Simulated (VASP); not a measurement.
Set up this calculation in VASP 6.6.1, as the native input.

```
Task                   : single point
Functional             : LDA
Potentials or basis    : VASP PAW LDA potentials, release 64 (Zr_sv, B)
Cutoff                 : 500 eV
k mesh                 : 15 × 15 × 12
Occupations            : gaussian, width 0.1 eV
Spin                   : no spin polarisation
Dipole correction      : no
Further INCAR settings : ALGO = Normal; EDIFF = 1e-06; NBANDS = 16
```

The structure of ZrB2 lies in POSCAR:

```
ZrB2
1.0
    3.1675246600      0.0000000000      0.0000000000
   -1.5837623300      2.7431568200      0.0000000000
    0.0000000000      0.0000000000      3.5523880600
Zr B
1 2
Direct
    0.0000000000      0.0000000000      0.0000000000
    0.3333333300      0.6666666700      0.5000000000
    0.6666666700      0.3333333300      0.5000000000
```

The input as run:

INCAR

```
SYSTEM = ZrB2
  PREC = Accurate
  ENCUT = 500
  EDIFF = 1E-6
  ISMEAR = 0
  SIGMA = 0.1
  LREAL = .FALSE.
  LASPH = .TRUE.
  NELM = 120
  ALGO = Normal
  ISIF = 2
  LWAVE = .FALSE.
  LCHARG = .TRUE.
  GGA = CA
  LELF = .TRUE.
  LVHAR = .TRUE.
  NBANDS = 16
  GGA_COMPAT = .FALSE.
```

KPOINTS

```
Automatic mesh
0
G
  15 15 12
  0 0 0
```

Potentials or basis: VASP PAW LDA potentials, release 64 (Zr_sv, B).

Command:

```sh
$ cat potpaw_LDA.64/Zr_sv/POTCAR potpaw_LDA.64/B/POTCAR > POTCAR
$ mpirun -np 1 vasp_std > vasp.out
```

It gave:

```
Pressure               : -9.1 GPa
Band gap on the k mesh : zero (bands 9 and 10 overlap by 1.04 eV)
```

Caveat: the cell stands under tension.

Run time: 96 s on 1 thread of Intel Xeon 8481C, on a shared host, peak memory 0.2 GiB.
